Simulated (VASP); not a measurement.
# Si16H4Cl3 in VASP: a series of runs

Runs on Si16H4Cl3. Level: PBEsol. Tasks: single point.

Everything below comes from runs of VASP 6.6.1. Logs are shortened: lines on timing, memory, paths and dates and some standing lists are left out, and cuts for length are marked.

## (1) The cell of the first run

The cell holds a slab with vacuum, 23 atoms: a = 7.679 Å, b = 7.679 Å, c = 19.579 Å, α = 90.00°, β = 90.00°, γ = 60.00°.

## (2) Single point, PBEsol

Contents of INCAR:

```
PREC = Accurate
ENCUT = 400
EDIFF = 1E-6
ISMEAR = -1
SIGMA = 0.05
LREAL = False
LASPH = True
NELM = 120
ALGO = Normal
ISIF = 2
LWAVE = False
LCHARG = False
GGA = PS
NBANDS = 62
GGA_COMPAT = False
NELMDL = -8
```

Contents of KPOINTS:

```
Automatic mesh
0
Gamma
  2 2 1
```

Contents of POSCAR:

```
Si16H4Cl3
1.0
    7.6791800000      0.0000000000      0.0000000000
    3.8395900000      6.6503650000      0.0000000000
    0.0000000000      0.0000000000     19.5787650000
H Si Cl
4 16 3
Direct
    0.1666668792      0.1666675438      0.0510757446
    0.6666681814      0.1666675438      0.0510757446
    0.1666662146      0.6666701752      0.0510757446
    0.6666675168      0.6666701752      0.0510757446
    0.1666668792      0.1666675438      0.1276893614
    0.6666681814      0.1666675438      0.1276893614
    0.1666662146      0.6666701752      0.1276893614
    0.6666675168      0.6666701752      0.1276893614
   -0.1848291992      0.3364777723      0.1661749349
    0.3342096696      0.3308540208      0.1600560607
   -0.1632468038      0.8263907319      0.1692190493
    0.3333890104      0.8256990406      0.1706951383
   -0.1656621025      0.3164788700      0.2874747207
    0.3367256861      0.3343124776      0.2876228404
   -0.1806904340      0.8273681219      0.2877045615
    0.3553745919      0.8241803269      0.2903502851
   -0.0061947404     -0.0130819887      0.3295713494
    0.4929231088      0.0206154098      0.3301893659
    0.0004442038      0.4861688043      0.3275742878
    0.4988029287      0.5126335171      0.3255312580
    0.5071261086      0.0591696847      0.4294857209
    0.0217633300      0.4760340222      0.4282241500
    0.5303017017      0.5166483343      0.4293580315
```

Potentials or basis: VASP PAW PBE potentials, release 64 (H, Si, Cl).

Run with:

```
$ cat potpaw_PBE.64/H/POTCAR potpaw_PBE.64/Si/POTCAR potpaw_PBE.64/Cl/POTCAR > POTCAR
$ mpirun -np 1 vasp_std > vasp.out
```

OUTCAR:

```text
PREC = Accurate
   ENCUT = 400
   EDIFF = 1E-6
   ISMEAR = -1
   LREAL = False
   LASPH = True
   NELM = 120
   ISIF = 2
   GGA = PS
   NELMDL = -8

 ion  position               nearest neighbor table
   1  0.167  0.167  0.051-   5 1.50
   2  0.667  0.167  0.051-   6 1.50
   3  0.167  0.667  0.051-   7 1.50
   4  0.667  0.667  0.051-   8 1.50
   5  0.167  0.167  0.128-   1 1.50  10 2.30  12 2.42   9 2.46
   6  0.667  0.167  0.128-   2 1.50   9 2.25  10 2.30  11 2.40
   7  0.167  0.667  0.128-   3 1.50  10 2.32  12 2.32  11 2.34
   8  0.667  0.667  0.128-   4 1.50   9 2.33  11 2.34  12 2.37
   9  0.815  0.336  0.166-   6 2.25   8 2.33  13 2.38   5 2.46
  10  0.334  0.331  0.160-   5 2.30   6 2.30   7 2.32  14 2.50
  11  0.837  0.826  0.169-  15 2.32   8 2.34   7 2.34   6 2.40
  12  0.333  0.826  0.171-   7 2.32  16 2.35   8 2.37   5 2.42
  13  0.834  0.316  0.287-  17 2.34  20 2.36  19 2.37   9 2.38
  14  0.337  0.334  0.288-  18 2.25  19 2.37  20 2.38  10 2.50
  15  0.819  0.827  0.288-  11 2.32  18 2.34  17 2.37  19 2.40
  16  0.355  0.824  0.290-  20 2.19  12 2.35  18 2.36  17 2.53
  17  0.994  0.987  0.330-  13 2.34  15 2.37  16 2.53
  18  0.493  0.021  0.330-  21 1.98  14 2.25  15 2.34  16 2.36
  19  0.000  0.486  0.328-  22 1.98  13 2.37  14 2.37  15 2.40
  20  0.499  0.513  0.326-  23 2.05  16 2.19  13 2.36  14 2.38
  21  0.507  0.059  0.429-  18 1.98
  22  0.022  0.476  0.428-  19 1.98
  23  0.530  0.517  0.429-  20 2.05

  LATTYP: Found a hexagonal cell.
 ALAT       =     7.6791800344
 C/A-ratio  =     2.5495905699

  Lattice vectors:

 A1 = (  -3.8395900000,  -6.6503650000,   0.0000000000)
 A2 = (   7.6791800000,   0.0000000000,   0.0000000000)
 A3 = (   0.0000000000,   0.0000000000,  19.5787650000)

Analysis of symmetry for initial positions (statically):
=====================================================================
 Subroutine PRICEL returns:
 Original cell was already a primitive cell.

 Routine SETGRP: Setting up the symmetry group for a
 hexagonal supercell.

 Subroutine GETGRP returns: Found  1 space group operations
 (whereof  1 operations were pure point group operations)
 out of a pool of 24 trial point group operations.

The static configuration has the point symmetry C_1 .

Analysis of symmetry for dynamics (positions and initial velocities):
=====================================================================
 Subroutine PRICEL returns:
 Original cell was already a primitive cell.

 Routine SETGRP: Setting up the symmetry group for a
[... 131 lines left out ...]
   IBRION =     -1    ionic relax: 0-MD 1-quasi-New 2-CG
   NFREE  =      0    steps in history (QN), initial steepest desc. (CG)
   ISIF   =      2    stress and relaxation
   ISYM   =      2    0-nonsym 1-usesym 2-fastsym
   POTIM  = 0.5000    time-step for ionic-motion
   TEBEG  =    0.0;   TEEND  =   0.0 temperature during run
   PSTRESS=    0.0 pullay stress
   NELECT =      89.0000    total number of electrons
   NUPDOWN=      -1.0000    fix difference up-down
   EMIN   =  10.00;   EMAX   =-10.00  energy-range for DOS
   EFERMI =   0.00;   METHOD = LEGACY
   ISMEAR =    -1;   SIGMA  =   0.05  broadening in eV -4-tet -1-fermi 0-gaus
   EFERMI_NEDOS =   21; number of points for ismear=-14 and -15
   IALGO  =     38    algorithm
   IMIX   =      4    mixing-type and parameters
     AMIX     =   0.40;   BMIX     =  1.00
     AMIX_MAG =   1.60;   BMIX_MAG =  1.00
  volume/ion in A,a.u.               =      43.47       293.37
  Fermi-wavevector in a.u.,A,eV,Ry     =   0.730953  1.381301  7.269494  0.534293
  Thomas-Fermi vector in A             =   1.823051
   LORBIT       =      0    0 simple, 1 ext, 2 COOP (PROOUT), +10 PAW based schemes
   GGA     = PS    functional components
   LHFCALC =     F    Hartree Fock is set to
   AEXX    =    0.0000 exact exchange contribution
   IVDW    =     0    specifies the selected vdW correction
   LEPSILON=     F    determine dielectric tensor
   LRPA    =     F    only Hartree local field effects (RPA)
 non-spin polarized calculation
  energy-cutoff  :      400.00
  volume of cell :      999.87
 maximum number of plane-waves:     18207
   NGX = 25   NGY = 25   NGZ = 63

 number of electron      88.9999993 magnetization

 Free energy of the ion-electron system (eV)
  ---------------------------------------------------
  ext. energy  EPLUGINS =         0.00000000
  ---------------------------------------------------
  free energy    TOTEN  =      -111.23912819 eV

  energy without entropy =     -111.17003606  energy(sigma->0) =     -111.20458212

 E-fermi :  -0.7600     XC(G=0):  -4.4562

 val. band max:       -0.7664570345   @ k =   0.0000   0.5000   0.0000
 cond. band min:      -0.7411236488   @ k =   0.5000  -0.0000   0.0000
 fundamental gap:      0.0253333856
 Fermi energy:        -0.7599507257

 k-point     1 :       0.0000    0.0000    0.0000
  band No.  band energies     occupation
      1     -17.4015      2.00000
      2     -17.1825      2.00000
      3     -16.8392      2.00000
      4     -12.3231      2.00000
      5     -11.2177      2.00000
      6     -10.2386      2.00000
[... 225 lines left out ...]
     55       2.5635      0.00000
     56       2.7358      0.00000
 [bands above 56 left out]

------------------------ aborting loop because EDIFF is reached ----------------------------------------

  FORCE on cell =-STRESS in cart. coord.  units (eV):
  Direction    XX          YY          ZZ          XY          YZ          ZX
  --------------------------------------------------------------------------------------
  -------------------------------------------------------------------------------------
  Total        1.2241238      5.0054580      6.2945173      1.6864918     -1.3459672      1.0815312
  in kB        1.9615090      8.0206355     10.0861957      2.7023972     -2.1567481      1.7330218
  external PRESSURE =       6.6894467 kB  Pullay stress =       0.0000000 kB

 VOLUME and BASIS-vectors are now :
 -----------------------------------------------------------------------------
  energy-cutoff  :      400.00
  volume of cell :      999.87
      direct lattice vectors                 reciprocal lattice vectors
     7.679180000  0.000000000  0.000000000     0.130222237 -0.075183843  0.000000000
     3.839590000  6.650365000  0.000000000     0.000000000  0.150367687  0.000000000
     0.000000000  0.000000000 19.578765000     0.000000000  0.000000000  0.051075745

 POSITION                                       TOTAL-FORCE (eV/Angst)
 -----------------------------------------------------------------------------------
      1.91980      1.10840      1.00000        -0.038561     -0.120630     -0.133909
      5.75940      1.10840      1.00000         0.070790     -0.096558     -0.142018
      3.83960      4.43360      1.00000         0.033767      0.182460     -0.100408
      7.67920      4.43360      1.00000        -0.038238      0.007861     -0.177390
      1.91980      1.10840      2.50000        -1.049450     -0.359049      0.465127
      5.75940      1.10840      2.50000        -0.492400     -0.955674     -0.196740
[... 15 lines left out ...]
      1.99490      3.16580      8.38410         0.012401      0.055558      1.897559
      6.05600      3.43590      8.40630        -0.143066      0.088870      0.605768
 -----------------------------------------------------------------------------------
    total drift:                               -0.000204     -0.000443     -0.000597

  FREE ENERGIE OF THE ION-ELECTRON SYSTEM (eV)
  ---------------------------------------------------
  free  energy   TOTEN  =      -111.2391281877 eV

  energy  without entropy=     -111.1700360615  energy(sigma->0) =     -111.20458212
```

stdout:

```text
POSCAR found type information on POSCAR H SiCl
 POSCAR found :  3 types and      23 ions
 scaLAPACK will be used
 -----------------------------------------------------------------------------
|                                                                             |
|                                                                             |
|     You have a (more or less) 'large supercell' and for larger cells it     |
|     might be more efficient to use real-space projection operators.         |
|     Therefore, try LREAL= Auto in the INCAR file.                           |
|     Mind: For very accurate calculation, you might also keep the            |
|     reciprocal projection scheme (i.e. LREAL=.FALSE.).                      |
|                                                                             |
 -----------------------------------------------------------------------------

 -----------------------------------------------------------------------------
|                                                                             |
|                                                                             |
|     You enforced a specific xc type in the INCAR file but a different       |
|     I HOPE YOU KNOW WHAT YOU ARE DOING!                                     |
|                                                                             |
 -----------------------------------------------------------------------------

 LDA part: xc-table for (Slater+PW92), standard interpolation
 POSCAR, INCAR and KPOINTS ok, starting setup
 FFT: planning ... GRIDC
 FFT: planning ... GRID_SOFT
 FFT: planning ... GRID
 WAVECAR not read
 entering main loop
```

It took 8.3 min on 1 thread of Intel Xeon (Emerald Rapids), shared host; peak memory 0.74 GiB.

What came out:

```
Free energy            : -111.2391 eV
Largest force          : 2.622 eV/Å
Band gap on the k mesh : zero (an odd number of electrons rules out a gap without spin polarisation)
```

Forces in eV/Å, atoms in the order of the input:
```
H   -0.039 -0.121 -0.134
H    0.071 -0.097 -0.142
H    0.034  0.182 -0.100
H   -0.038  0.008 -0.177
Si  -1.049 -0.359  0.465
Si  -0.492 -0.956 -0.197
Si  -0.124 -0.161  0.224
Si  -0.283  0.101  0.079
Si   1.746 -0.035  0.367
Si   0.000  0.234  1.475
Si  -0.208  0.476 -0.375
Si   0.613  0.764 -0.415
Si   0.073  0.063 -0.198
Si  -0.233  1.202 -1.340
Si   0.760 -0.287  0.415
Si  -1.237  2.306 -0.165
Si   0.610 -0.399 -0.453
Si  -0.116 -1.181 -1.571
Si  -0.120  0.297 -2.126
Si   0.074 -2.062  0.091
Cl   0.089 -0.120  1.773
Cl   0.012  0.056  1.898
Cl  -0.143  0.089  0.606
```

Levels at points of the mesh, in eV from the Fermi level:
```tsv
k point	band 42	band 43	band 44	band 45	band 46	band 47
(0.00, 0.00, 0.00)	-0.79	-0.36	-0.20	-0.04	0.82	0.87
(0.50, 0.00, 0.00)	-1.79	-1.22	-0.94	0.02	1.23	1.52
(0.50, 0.50, 0.00)	-1.69	-1.02	-0.87	0.02	1.31	1.40
(0.00, 0.50, 0.00)	-1.79	-0.94	-0.88	-0.01	1.33	1.44
```

Caveat: the k points lie up to 0.47 Å⁻¹ apart, too coarse for converged energies and pressures of a metal; the atoms stand as in a frame of molecular dynamics; there is no dipole correction, which matters where the two faces differ; the PAW data sets were made with another functional, which shifts forces and pressure a little; an odd number of electrons without spin polarisation forces a metal; a magnetic or distorted state may lie lower.

## (3) Single point, PBEsol

Contents of INCAR:

```
PREC = Accurate ; ENCUT = 400
EDIFF = 1E-6 ; ISMEAR = -1
SIGMA = 0.05 ; LREAL = F
LASPH = T ; NELM = 120
ALGO = Normal ; ISIF = 2
LWAVE = F ; LCHARG = F
GGA = PS ; NBANDS = 62
GGA_COMPAT = F ; NELMDL = -8
```

Contents of KPOINTS:

```
regular mesh
0
Gamma
  2 2 1
```

Contents of POSCAR:

```
Si16H4Cl3
1.0
    7.6791800000      0.0000000000      0.0000000000
    3.8395900000      6.6503650000      0.0000000000
    0.0000000000      0.0000000000     19.5787650000
H Si Cl
4 16 3
Direct
    0.1666668792      0.1666675438      0.0510757446
    0.6666681814      0.1666675438      0.0510757446
    0.1666662146      0.6666701752      0.0510757446
    0.6666675168      0.6666701752      0.0510757446
    0.1666668792      0.1666675438      0.1276893614
    0.6666681814      0.1666675438      0.1276893614
    0.1666662146      0.6666701752      0.1276893614
    0.6666675168      0.6666701752      0.1276893614
   -0.1782123289      0.3376205667      0.1666856924
    0.3367187850      0.3313051239      0.1590856216
   -0.1651828355      0.8270072395      0.1673752149
    0.3353103126      0.8337587486      0.1692599099
   -0.1641903019      0.3156969580      0.2892368339
    0.3368760925      0.3325531757      0.2869026724
   -0.1761314986      0.8242404740      0.2880569842
    0.3531457951      0.8336384544      0.2886750007
   -0.0054069295     -0.0143450773      0.3248928112
    0.4923157003      0.0229761825      0.3328810576
    0.0033470130      0.4838531419      0.3269664864
    0.4937196926      0.5127989216      0.3232328495
    0.5096278606      0.0538015583      0.4317177309
    0.0184311155      0.4761092060      0.4275703805
    0.5358046477      0.5097314208      0.4316309022
```

Potentials or basis: VASP PAW PBE potentials, release 64 (H, Si, Cl).

Run with:

```
$ cat potpaw_PBE.64/H/POTCAR potpaw_PBE.64/Si/POTCAR potpaw_PBE.64/Cl/POTCAR > POTCAR
$ mpirun -np 1 vasp_std > vasp.out
```

Wall time 10 min (1 thread of Intel Xeon (Emerald Rapids), shared host); peak memory 0.73 GiB.

Results (log left out):

```
Free energy            : -111.3859 eV
Largest force          : 2.507 eV/Å
Band gap on the k mesh : zero (an odd number of electrons rules out a gap without spin polarisation)
```

Forces on the atoms (eV/Å):
```
H   -0.049 -0.108 -0.140
H    0.076 -0.082 -0.150
H    0.048  0.157 -0.114
H   -0.038 -0.017 -0.191
Si  -0.690  0.037  0.241
Si   0.143 -0.699 -0.125
Si   0.195  0.171  0.310
Si  -0.221  0.097 -0.090
Si   0.983 -0.381  0.401
Si  -0.294  0.160  1.549
Si   0.005  0.455  0.101
Si   0.048  0.136 -0.355
Si  -0.222  0.463 -0.531
Si  -0.257  1.141 -1.306
Si   0.124 -0.053  0.112
Si  -1.355  1.391  0.271
Si   0.925 -0.484 -0.305
Si   0.254 -1.440 -2.036
Si  -0.138  0.308 -2.011
Si   0.657 -1.384  1.036
Cl   0.075 -0.065  1.975
Cl   0.086  0.050  1.994
Cl  -0.356  0.147 -0.637
```

Levels at points of the mesh, in eV from the Fermi level:
| k point | band 42 | band 43 | band 44 | band 45 | band 46 | band 47 |
| --- | --- | --- | --- | --- | --- | --- |
| (0.00, 0.00, 0.00) | -0.90 | -0.50 | -0.20 | -0.10 | 0.76 | 0.82 |
| (0.50, 0.00, 0.00) | -1.88 | -1.27 | -1.08 | 0.03 | 1.20 | 1.45 |
| (0.50, 0.50, 0.00) | -1.83 | -1.08 | -0.98 | 0.03 | 1.25 | 1.35 |
| (0.00, 0.50, 0.00) | -1.87 | -1.04 | -0.94 | 0.01 | 1.28 | 1.38 |

Caveat: the k points lie up to 0.47 Å⁻¹ apart, too coarse for converged energies and pressures of a metal; the atoms stand as in a frame of molecular dynamics; there is no dipole correction, which matters where the two faces differ; the PAW data sets were made with another functional, which shifts forces and pressure a little; an odd number of electrons without spin polarisation forces a metal; a magnetic or distorted state may lie lower.

The gap in the log of VASP goes by the Fermi energy; the results here count the filled bands.